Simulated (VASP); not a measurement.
A run of VASP 6.6.1:

Contents of INCAR:

```
ALGO     = Normal         # electronic algorithm
EDIFF    = 1E-6           # SCF threshold, eV
ENCUT    = 500            # plane-wave cutoff, eV
GGA      = PS             # functional
GGA_COMPAT= F            
ISIF     = 2              # what is computed and relaxed
ISMEAR   = -4             # smearing method
LASPH    = T              # aspherical terms in the spheres
LCHARG   = T              # write CHGCAR
LMAXMIX  = 4              # l up to which the mixer works
LORBIT   = 11             # projections on sites
LORBMOM  = T            
LREAL    = F              # projectors in reciprocal space
LSORBIT  = T              # spin-orbit coupling
LVHAR    = T            
LWAVE    = F              # write WAVECAR
MAGMOM   = 0 0 0          # initial moments
NBANDS   = 22             # bands
NELM     = 200            # most SCF steps
PREC     = Accurate       # precision mode
SIGMA    = 0.1            # smearing width, eV
```

KPOINTS

```
Automatic mesh
0
Gamma
  14 14 14
  0.5 0.5 0.5
```

The input POSCAR:

```
Ta
1.0
   -1.6549986157      1.6549986157      1.6549986157
    1.6549986157     -1.6549986157      1.6549986157
    1.6549986157      1.6549986157     -1.6549986157
Ta
1
Direct
    0.0000000000      0.0000000000      0.0000000000
```

Potentials or basis: VASP PAW PBE potentials, release 64 (Ta_pv).

Run with:

```bash
$ cat potpaw_PBE.64/Ta_pv/POTCAR > POTCAR
$ mpirun -np 1 vasp_ncl > vasp.out
```

Hardware: 1 thread of Intel(R) Xeon(R) Processor (Emerald Rapids) (shared host).

Task: Estimate the wall time of this run.

Result: It took 52 s on 1 thread of Intel(R) Xeon(R) Processor (Emerald Rapids), on a shared host, peak memory 0.24 GiB. Counts: scf iterations 12, k points 100.
